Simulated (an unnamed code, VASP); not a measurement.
## One calculation of LiCl, two programs

```
CELL_PARAMETERS angstrom
3.43909 0.00000 0.00000
0.00000 3.43909 0.00000
0.00000 0.00000 4.75833
ATOMIC_POSITIONS crystal
Li 0.00000 0.00000 0.00000
Cl 0.50000 0.50000 0.00000
```

Change from the starting cell: ordered vacancies on the cation sites of cuprite (Cmme, No. 67).

Alike in both runs: task relaxation of cell and atoms; functional PBE; k mesh 6 × 6 × 4; occupations gaussian, width 0.1 eV; no spin polarisation.

```csv
,VASP,unnamed code
version,VASP 6.6.1,unnamed code
potentials or method,"VASP PAW PBE potentials, release 64 (Li_sv, Cl)","scalar-relativistic, plane waves, PAW"
plane-wave cutoff (eV),600,420
valence electrons in the cell,10,10
```

```csv
,VASP,unnamed code,unnamed code less VASP
"gap on the k mesh at the Fermi level, each at its own relaxed structure (eV)",4.87,4.86,-0.003
relaxed volume (Å³/atom),28.14,28.14,0.000
relaxed length of the cell vector where the two differ most in proportion (Å),4.758,4.758,0.0000
```

Noted on VASP's run: the cutoff is under 1.25 times that of the potentials, so the pressure is a little rough; the relaxation stopped at its first step, so nothing moved.

Cost of the runs:

|  | VASP | unnamed code |
| --- | --- | --- |
| wall time | not given | 2.3 s |
| run on | 1 core | 1 thread |
| processor | Intel Xeon 6975P-C (Granite Rapids) | Arm Neoverse V1 |
| launch command | `mpirun -np 1 vasp_std > vasp.out` | `dft run input.yaml --threads 1 --pin off --max-ram 2048MiB --backend cpu --events-out ev --progress --plain --runs-dir out` |

Each run was timed once on a host shared with other jobs, which can slow it. The unnamed code's time covers its whole relaxation, of 2 steps. The unnamed code was a development build. These times show the scale of the cost.
